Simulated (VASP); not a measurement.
# TaS2 in VASP: notebook, part 2 of 2

VASP 6.6.1. Earlier steps stand in the parts before.

## Step 3: Single point, PBE+D3(BJ)

This run uses another cell than the first one.

INCAR reads:

```
PREC = Accurate
ENCUT = 400
EDIFF = 1E-6
ISMEAR = 0
SIGMA = 0.1
LREAL = F
LASPH = T
NELM = 120
ALGO = Normal
ISIF = 2
LWAVE = F
LCHARG = F
LDIPOL = T
IDIPOL = 3
DIPOL = 0.5 0.5 0.500
GGA = PE
IVDW = 12
NBANDS = 18
GGA_COMPAT = F
NELMDL = -8
```

KPOINTS reads:

```
regular mesh
0
Gamma
  15 15 1
```

POSCAR reads:

```
TaS2
1.0
    3.5440000000      0.0000000000      0.0000000000
   -1.7720000000      3.0691940310      0.0000000000
    0.0000000000      0.0000000000     32.0000000000
Ta S
1 2
Direct
    0.0000000000      0.0000000000      0.5000000000
    0.3333333333      0.6666666667      0.5482031250
    0.6666666667      0.3333333333      0.4517968750
```

Potentials or basis: VASP PAW PBE potentials, release 64 (Ta_pv, S).

Run with:

```console
> cat potpaw_PBE.64/Ta_pv/POTCAR potpaw_PBE.64/S/POTCAR > POTCAR
> mpirun -np 1 vasp_std > vasp.out
```

OUTCAR:

```text
PREC = Accurate
   ENCUT = 400
   EDIFF = 1E-6
   ISMEAR = 0
   LREAL = F
   LASPH = T
   NELM = 120
   ISIF = 2
   GGA = PE
   IVDW = 12
   NELMDL = -8
 IVDW          = 12

 ion  position               nearest neighbor table
   1  0.000  0.000  0.500-   2 2.56   3 2.56   2 2.56   3 2.56   3 2.56   2 2.56
   2  0.333  0.667  0.548-   1 2.56   1 2.56   1 2.56
   3  0.667  0.333  0.452-   1 2.56   1 2.56   1 2.56

  LATTYP: Found a hexagonal cell.
 ALAT       =     3.5440000000
 C/A-ratio  =     9.0293453725

  Lattice vectors:

 A1 = (   3.5440000000,   0.0000000000,   0.0000000000)
 A2 = (  -1.7720000000,   3.0691940310,   0.0000000000)
 A3 = (   0.0000000000,   0.0000000000,  32.0000000000)

Analysis of symmetry for initial positions (statically):
=====================================================================
 Subroutine PRICEL returns:
 Original cell was already a primitive cell.

 Routine SETGRP: Setting up the symmetry group for a
 hexagonal supercell.

 Subroutine GETGRP returns: Found 12 space group operations
 (whereof 12 operations were pure point group operations)
 out of a pool of 24 trial point group operations.

The static configuration has the point symmetry D_3d.

Analysis of symmetry for dynamics (positions and initial velocities):
=====================================================================
 Subroutine PRICEL returns:
 Original cell was already a primitive cell.

 Routine SETGRP: Setting up the symmetry group for a
 hexagonal supercell.

 Subroutine GETGRP returns: Found 12 space group operations
 (whereof 12 operations were pure point group operations)
 out of a pool of 24 trial point group operations.

The dynamic configuration has the point symmetry D_3d.

 Subroutine INISYM returns: Found 12 space group operations
 (whereof 12 operations are pure point group operations),
 and found     1 'primitive' translations

[... 121 lines left out ...]
   GGA     = PE    functional components
   LHFCALC =     F    Hartree Fock is set to
   AEXX    =    0.0000 exact exchange contribution
   IVDW    =    12    specifies the selected vdW correction
   LEPSILON=     F    determine dielectric tensor
   LRPA    =     F    only Hartree local field effects (RPA)
 non-spin polarized calculation
 Gauss-broadening in eV      SIGMA  =   0.10
  energy-cutoff  :      400.00
  volume of cell :      348.07
 maximum number of plane-waves:      6360
 NGX is ok and might be reduce to    24
   NGX = 11   NGY = 11   NGZ =105

 dipolmoment           0.000000      0.000000      0.000000 electrons x Angstroem

 number of electron      22.9999999 magnetization

 dipolmoment           0.000000      0.000000     -0.000000 electrons x Angstroem

 Free energy of the ion-electron system (eV)
  ---------------------------------------------------
  ext. energy  EPLUGINS =         0.00000000
  ---------------------------------------------------
  free energy    TOTEN  =       -22.91065284 eV

  energy without entropy =      -22.89970631  energy(sigma->0) =      -22.90517958

 E-fermi :  -3.4014     XC(G=0):  -2.1908

 val. band max:       -3.4022371611   @ k =   0.1333  -0.0000   0.0000
 cond. band min:      -3.3829999573   @ k =   0.0000   0.0000   0.0000
 fundamental gap:      0.0192372037
 Fermi energy:        -3.4014420454

 k-point     1 :       0.0000    0.0000    0.0000
  band No.  band energies     occupation
      1     -39.1296      2.00000
      2     -39.1296      2.00000
      3     -39.0599      2.00000
      4     -17.4949      2.00000
      5     -16.2674      2.00000
      6      -9.0381      2.00000
[... 481 lines left out ...]
      5     -15.9096      2.00000
      6      -9.0414      2.00000
[... 10 lines left out ...]
     17       2.3551      0.00000
     18       2.9297      0.00000

 [... further k-points ...]

------------------------ aborting loop because EDIFF is reached ----------------------------------------

 vacuum level on the upper side and lower side of the slab       (xc-potential included)        -0.006        -0.006

 Edisp (eV)   -0.75491

 E8    (eV) :    -0.3447

  FORCE on cell =-STRESS in cart. coord.  units (eV):
  Direction    XX          YY          ZZ          XY          YZ          ZX
  --------------------------------------------------------------------------------------
  -------------------------------------------------------------------------------------
  Total      -5.54305    -5.54305    -3.46734     0.00000    -0.00000     0.00000
  in kB     -25.51476   -25.51476   -15.96021     0.00000    -0.00000     0.00000
  external pressure =      -22.33 kB  Pullay stress =        0.00 kB

 VOLUME and BASIS-vectors are now :
 -----------------------------------------------------------------------------
  energy-cutoff  :      400.00
  volume of cell :      348.07
      direct lattice vectors                 reciprocal lattice vectors
     3.544000000  0.000000000  0.000000000     0.282167043  0.162909218  0.000000000
    -1.772000000  3.069194031  0.000000000     0.000000000  0.325818436  0.000000000
     0.000000000  0.000000000 32.000000000     0.000000000  0.000000000  0.031250000

 POSITION                                       TOTAL-FORCE (eV/Angst)
 -----------------------------------------------------------------------------------
      0.00000      0.00000     16.00000        -0.000000      0.000000      0.000000
     -0.00000      2.04613     17.54250         0.000000     -0.000000     -1.117235
      1.77200      1.02306     14.45750        -0.000000      0.000000      1.117235
 -----------------------------------------------------------------------------------
    total drift:                                0.000000      0.000000     -0.000000

  FREE ENERGIE OF THE ION-ELECTRON SYSTEM (eV)
  ---------------------------------------------------
  free  energy   TOTEN  =       -23.6655634829 eV

  energy  without entropy=      -23.6546169480  energy(sigma->0) =      -23.66009022

 vacuum level on the upper side and lower side of the slab         1.795         1.795
```

OSZICAR:

```text
N       E                     dE             d eps       ncg     rms          rms(c)
DAV:   1     0.116694747384E+03    0.11669E+03   -0.86274E+03  1252   0.720E+02
DAV:   2    -0.916479275229E+01   -0.12586E+03   -0.12245E+03  1294   0.164E+02
DAV:   3    -0.247303458536E+02   -0.15566E+02   -0.15507E+02  1370   0.569E+01
DAV:   4    -0.249788564906E+02   -0.24851E+00   -0.24735E+00  1446   0.871E+00
[... 16 lines left out ...]
DAV:  21    -0.229106354342E+02   -0.21269E-04   -0.54320E-07  1042   0.258E-03    0.309E-03
DAV:  22    -0.229106479874E+02   -0.12553E-04   -0.37147E-07   998   0.184E-03    0.262E-03
DAV:  23    -0.229106497401E+02   -0.17526E-05   -0.24173E-08   946   0.616E-04    0.125E-03
DAV:  24    -0.229106521588E+02   -0.24187E-05   -0.71410E-08   954   0.815E-04    0.462E-04
DAV:  25    -0.229106528427E+02   -0.68394E-06   -0.13861E-08   910   0.375E-04
   1 F= -.23665563E+02 E0= -.23660090E+02  d E =-.109465E-01
```

Run time: 2.3 min. Hardware: 1 thread of Intel Xeon 8481C, shared host; peak memory 0.38 GiB.

What came out:

- Free energy: -23.6656 eV
- Largest force: 1.117 eV/Å
- Band gap on the k mesh: zero (an odd number of electrons rules out a gap without spin polarisation)
- Dispersion energy per atom: -0.252 eV

Forces in eV/Å, atoms in the order of the input:
```
Ta   0.000  0.000  0.000
S    0.000  0.000 -1.117
S    0.000  0.000  1.117
```

Caveat: spin-orbit coupling is left out, which moves the levels of the heavy elements; an odd number of electrons without spin polarisation forces a metal; a magnetic or distorted state may lie lower.

The gap in the log of VASP goes by the Fermi energy; the results here count the filled bands.